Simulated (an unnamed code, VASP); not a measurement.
# Sr2Br: VASP beside the unnamed code

INCAR

```
ALGO     = Normal         # electronic algorithm
EDIFF    = 1E-6           # SCF threshold, eV
ENCUT    = 520            # plane-wave cutoff, eV
GGA      = PE             # functional
ISIF     = 2              # what is computed and relaxed
ISMEAR   = 0              # smearing method
LASPH    = T              # aspherical terms in the spheres
LCHARG   = F              # write CHGCAR
LREAL    = F              # projectors in reciprocal space
LWAVE    = F              # write WAVECAR
NBANDS   = 36             # bands
NELM     = 60             # most SCF steps
PREC     = Accurate       # precision mode
SIGMA    = 0.1            # smearing width, eV
```

KPOINTS

```
k-points
0
Gamma
  4 4 4
```

POSCAR

```
Sr2Br
1.0
    4.4222074848      0.0000000000      0.0000000000
    0.0000000000      7.1696871787      0.0000000000
    0.0000000000      0.0000000000      6.2435704279
Sr Br
4 2
Direct
    0.0000000000      0.8090000000      0.3610000000
    0.0000000000      0.1910000000      0.3610000000
    0.5000000000      0.3090000000      0.6390000000
    0.5000000000      0.6910000000      0.6390000000
    0.0000000000      0.0000000000      0.8492000000
    0.5000000000      0.5000000000      0.1508000000
```

Input for the unnamed code:

```yaml
crystal:
  lattice:
    - [4.4222074848, 0.0, 0.0]
    - [0.0, 7.1696871787, 0.0]
    - [0.0, 0.0, 6.2435704279]
  atoms:
    - { symbol: Sr, position: [0.0, 0.809, 0.361] }
    - { symbol: Sr, position: [0.0, 0.191, 0.361] }
    - { symbol: Sr, position: [0.5, 0.309, 0.639] }
    - { symbol: Sr, position: [0.5, 0.691, 0.639] }
    - { symbol: Br, position: [0.0, 0.0, 0.8492] }
    - { symbol: Br, position: [0.5, 0.5, 0.1508] }
basis:
  ecutwfc: 420
kpoints:
  mp_grid: { grid: [4, 4, 4] }
hamiltonian:
  xc: pbe
scf:
  occupations: { method: gaussian, width: 0.1 }
  lower_state_search: "off"
output:
  forces: true
  stress: true
  eigenvalues: true
```

Alike in both runs: task single point; functional PBE; k mesh 4 × 4 × 4; occupations gaussian, width 0.1 eV; no spin polarisation.

|  | VASP | unnamed code |
| --- | --- | --- |
| version | VASP 6.6.1 | unnamed code |
| potentials or method | VASP PAW PBE potentials, release 64 (Sr_sv, Br) | scalar-relativistic, plane waves, PAW |
| plane-wave cutoff (eV) | 520 | 420 |
| valence electrons in the cell | 54 | 54 |

```csv
,VASP,unnamed code,unnamed code less VASP
gap on the k mesh at the Fermi level (eV),none,none,-
pressure (GPa),5.3,5.2,-0.17
"traceless stress, the component that is largest in VASP (GPa)",3.17,3.09,-0.083
rms of the force components (eV/Å),1.096,1.079,-0.0174
```

Atom by atom the forces differ by 0.018 eV/Å (rms over components). A gap of «none» marks a metal or a gap that the smearing closes. With one functional, cell and mesh, what is left measures potentials, basis and numerics.

Time and hardware:

- unnamed code: 11 s of wall time on 1 thread of an Arm Neoverse V2, started by `dft run input.yaml --threads 1 --pin off --max-ram 2560MiB --backend cpu --events-out ev --progress --plain --runs-dir out`.

Each run was timed once on a shared host, so it is rough. A run may also have computed things that aren't shown. The unnamed code was a development build.
